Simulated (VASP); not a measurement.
# C (R-3m) in VASP: further runs

Runs on C. Level: LDA. Tasks: single point.

Program: VASP 6.6.1. These are calculated values, not measurements. Logs are shortened: lines on timing, memory, paths and dates and some standing lists are left out, and cuts for length are marked.

### Step 1. The cell of the first run

It takes space group R-3m (No. 166, trigonal). Conventional cell: a = 2.476 Å, b = 2.476 Å, c = 10.124 Å, α = 90.00°, β = 90.00°, γ = 120.00°. C (site symmetry 3m) has 3 C at 1.43 Å within 1.9 Å.

### Step 2. Single point, LDA

File INCAR:

```
SYSTEM = C
  ALGO = Normal
  EDIFF = 1E-7
  ENCUT = 520
  GGA = CA
  ISIF = 2
  ISMEAR = 1
  LASPH = .True.
  LCHARG = .False.
  LREAL = .False.
  LWAVE = .False.
  NBANDS = 11
  NELM = 60
  PREC = Accurate
  SIGMA = 0.0852
```

File KPOINTS:

```
k-points
0
Gamma
  14 14 14
  0 0 0
```

File POSCAR:

```
C
1.0
    1.2381794685      0.7148597699      3.3746724941
   -1.2381794685      0.7148597699      3.3746724941
    0.0000000000     -1.4297296224      3.3746724941
C
2
Direct
    0.8360000000      0.8360000000      0.8360000000
    0.1640000000      0.1640000000      0.1640000000
```

Potentials or basis: VASP PAW LDA potentials, release 64 (C).

Started as:

```console
$ cat potpaw_LDA.64/C/POTCAR > POTCAR
$ mpirun -np 1 vasp_std > vasp.out
```

OUTCAR:

```text
SYSTEM = C
   EDIFF = 1E-7
   ENCUT = 520
   GGA = CA
   ISIF = 2
   ISMEAR = 1
   LASPH = .True.
   LREAL = .False.
   NELM = 60
   PREC = Accurate

 ion  position               nearest neighbor table
   1  0.836  0.836  0.836-   2 1.43   2 1.43   2 1.43
   2  0.164  0.164  0.164-   1 1.43   1 1.43   1 1.43

  LATTYP: Found a trigonal (rhomboedric) cell.
 ALAT       =     3.6650412452
 COS(alpha) =     0.7717349299

  Lattice vectors:

 A1 = (   1.2381794685,   0.7148597699,   3.3746724941)
 A2 = (  -1.2381794685,   0.7148597699,   3.3746724941)
 A3 = (   0.0000000000,  -1.4297296224,   3.3746724941)

Analysis of symmetry for initial positions (statically):
=====================================================================
 Subroutine PRICEL returns:
 Original cell was already a primitive cell.

 Routine SETGRP: Setting up the symmetry group for a
 trigonal (rhombohedral) supercell.

 Subroutine GETGRP returns: Found 12 space group operations
 (whereof 12 operations were pure point group operations)
 out of a pool of 12 trial point group operations.

The static configuration has the point symmetry D_3d.

Analysis of symmetry for dynamics (positions and initial velocities):
=====================================================================
 Subroutine PRICEL returns:
 Original cell was already a primitive cell.

 Routine SETGRP: Setting up the symmetry group for a
 trigonal (rhombohedral) supercell.

 Subroutine GETGRP returns: Found 12 space group operations
 (whereof 12 operations were pure point group operations)
 out of a pool of 12 trial point group operations.

The dynamic configuration has the point symmetry D_3d.

 Subroutine INISYM returns: Found 12 space group operations
 (whereof 12 operations are pure point group operations),
 and found     1 'primitive' translations

----------------------------------------------------------------------------------------

                                     Primitive cell

  volume of cell :      17.9221

  direct lattice vectors                    reciprocal lattice vectors
     1.238179469  0.714859770  3.374672494     0.403818681  0.233144863  0.098775249
    -1.238179469  0.714859770  3.374672494    -0.403818681  0.233144863  0.098775249
     0.000000000 -1.429729622  3.374672494     0.000000000 -0.466289726  0.098774553

  length of vectors
     3.665041245  3.665041245  3.665043142     0.476636763  0.476636763  0.476636676

[... 81 lines left out ...]
   LREAL  =      F    real-space projection
   EDIFFG = 0.1E-05   stopping-criterion for IOM
   NSW    =      0    number of steps for IOM
   IBRION =     -1    ionic relax: 0-MD 1-quasi-New 2-CG
   NFREE  =      0    steps in history (QN), initial steepest desc. (CG)
   ISIF   =      2    stress and relaxation
   ISYM   =      2    0-nonsym 1-usesym 2-fastsym
   POTIM  = 0.5000    time-step for ionic-motion
   TEBEG  =    0.0;   TEEND  =   0.0 temperature during run
   PSTRESS=    0.0 pullay stress
   NELECT =       8.0000    total number of electrons
   NUPDOWN=      -1.0000    fix difference up-down
   EMIN   =  10.00;   EMAX   =-10.00  energy-range for DOS
   EFERMI =   0.00;   METHOD = LEGACY
   ISMEAR =     1;   SIGMA  =   0.09  broadening in eV -4-tet -1-fermi 0-gaus
   EFERMI_NEDOS =   21; number of points for ismear=-14 and -15
   IALGO  =     38    algorithm
   IMIX   =      4    mixing-type and parameters
     AMIX     =   0.40;   BMIX     =  1.00
     AMIX_MAG =   1.60;   BMIX_MAG =  1.00
  volume/ion in A,a.u.               =       8.96        60.47
  Fermi-wavevector in a.u.,A,eV,Ry     =   1.251147  2.364325 21.298138  1.565369
  Thomas-Fermi vector in A             =   2.385108
   LORBIT       =      0    0 simple, 1 ext, 2 COOP (PROOUT), +10 PAW based schemes
   GGA     = CA    functional components
   LHFCALC =     F    Hartree Fock is set to
   AEXX    =    0.0000 exact exchange contribution
   IVDW    =     0    specifies the selected vdW correction
   LEPSILON=     F    determine dielectric tensor
   LRPA    =     F    only Hartree local field effects (RPA)
 non-spin polarized calculation
 Methfessel and Paxton  Order N= 1 SIGMA  =   0.09
  energy-cutoff  :      520.00
  volume of cell :       17.92
 maximum number of plane-waves:       505
   NGX = 13   NGY = 13   NGZ = 13

 number of electron       8.0000000 magnetization

 Free energy of the ion-electron system (eV)
  ---------------------------------------------------
  ext. energy  EPLUGINS =         0.00000000
  ---------------------------------------------------
  free energy    TOTEN  =       -20.18126213 eV

  energy without entropy =      -20.18128429  energy(sigma->0) =      -20.18126951

 E-fermi :   4.2682     XC(G=0): -10.6901

 val. band max:        4.2038186824   @ k =  -0.1429   0.5000   0.1429
 cond. band min:       4.7419513840   @ k =  -0.1429   0.5000   0.1429
 fundamental gap:      0.5381327015
 Fermi energy:         4.2682115268

 k-point     1 :       0.0000    0.0000    0.0000
  band No.  band energies     occupation
      1     -14.8967      2.00000
      2      -2.0346      2.00000
      3       1.4471      2.00000
      4       1.4471      2.00000
      5       8.2410      0.00000
      6      12.6445      0.00000
      7      12.6445      0.00000
      8      15.5515      0.00000
      9      17.0430      0.00000
     10      26.6298      0.00000
     11      29.4512      0.00000
[... 309 lines left out ...]
 k-point    24 :       0.2857    0.1429    0.0000
  band No.  band energies     occupation
      1     -13.4148      2.00000
      2      -2.3029      2.00000
      3      -1.1541      2.00000
      4      -0.8465      2.00000
      5      10.6379      0.00000
      6      11.8473      0.00000
      7      13.8905      0.00000
      8      15.5424      0.00000
      9      20.1388      0.00000
     10      22.5244      0.00000
     11      28.0796      0.00000

 [... further k-points ...]
[... 5 lines left out ...]
  --------------------------------------------------------------------------------------
  -------------------------------------------------------------------------------------
  Total       -1.6013552     -1.6013547     -0.1122407      0.0000000      0.0000001      0.0000000
  in kB     -143.1557763   -143.1557287    -10.0339436      0.0000000      0.0000100      0.0000000
  external PRESSURE =     -98.7818162 kB  Pullay stress =       0.0000000 kB

 VOLUME and BASIS-vectors are now :
 -----------------------------------------------------------------------------
  energy-cutoff  :      520.00
  volume of cell :       17.92
      direct lattice vectors                 reciprocal lattice vectors
     1.238179469  0.714859770  3.374672494     0.403818681  0.233144863  0.098775249
    -1.238179469  0.714859770  3.374672494    -0.403818681  0.233144863  0.098775249
     0.000000000 -1.429729622  3.374672494     0.000000000 -0.466289726  0.098774553

 POSITION                                       TOTAL-FORCE (eV/Angst)
 -----------------------------------------------------------------------------------
      0.00000     -0.00001      8.46368         0.000000      0.000001     -0.917010
      0.00000     -0.00000      1.66034         0.000000     -0.000001      0.917010
 -----------------------------------------------------------------------------------
    total drift:                                0.000000     -0.000000      0.000000

  FREE ENERGIE OF THE ION-ELECTRON SYSTEM (eV)
  ---------------------------------------------------
  free  energy   TOTEN  =       -20.1812621255 eV

  energy  without entropy=      -20.1812842904  energy(sigma->0) =      -20.18126951
```

stdout:

```text
POSCAR found type information on POSCAR C
 POSCAR found :  1 types and       2 ions
 scaLAPACK will be used
 LDA part: xc-table for (Slater(with rela. corr.)+CA(PZ))
 , standard interpolation
 POSCAR, INCAR and KPOINTS ok, starting setup
 FFT: planning ... GRIDC
 FFT: planning ... GRID_SOFT
 FFT: planning ... GRID
 WAVECAR not read
 entering main loop
```

Wall time 31 s (1 thread of Intel Xeon 6975P-C (Granite Rapids), shared host); peak memory 0.16 GiB.

Results:

```
Free energy            : -20.1813 eV
Pressure               : -9.9 GPa
Largest force          : 0.917 eV/Å
Band gap on the k mesh : 0.54 eV, direct
```

Forces in eV/Å, atoms in the order of the input:
```
C    0.000  0.000 -0.917
C    0.000  0.000  0.917
```

Levels at points of the mesh, in eV from the valence-band top:
```csv
k point,band 1,band 2,band 3,band 4,band 5,band 6,band 7,band 8,band 9
"(0.00, 0.00, 0.00)",-19.10,-6.24,-2.76,-2.76,4.04,8.44,8.44,11.35,12.84
"(0.50, 0.00, 0.00)",-13.79,-12.85,-6.07,-1.69,2.03,7.77,12.04,12.07,18.20
"(0.50, 0.50, 0.00)",-13.68,-12.76,-6.12,-2.51,1.53,7.37,12.65,15.04,19.35
"(0.50, 0.50, 0.50)",-18.79,-8.26,-2.78,-2.78,8.40,8.40,10.26,11.40,12.64
```

A k mesh can miss the band edges. LDA gaps usually lie below the measured ones, often by a third to a half.

(Part 1 of 2 ends here.)
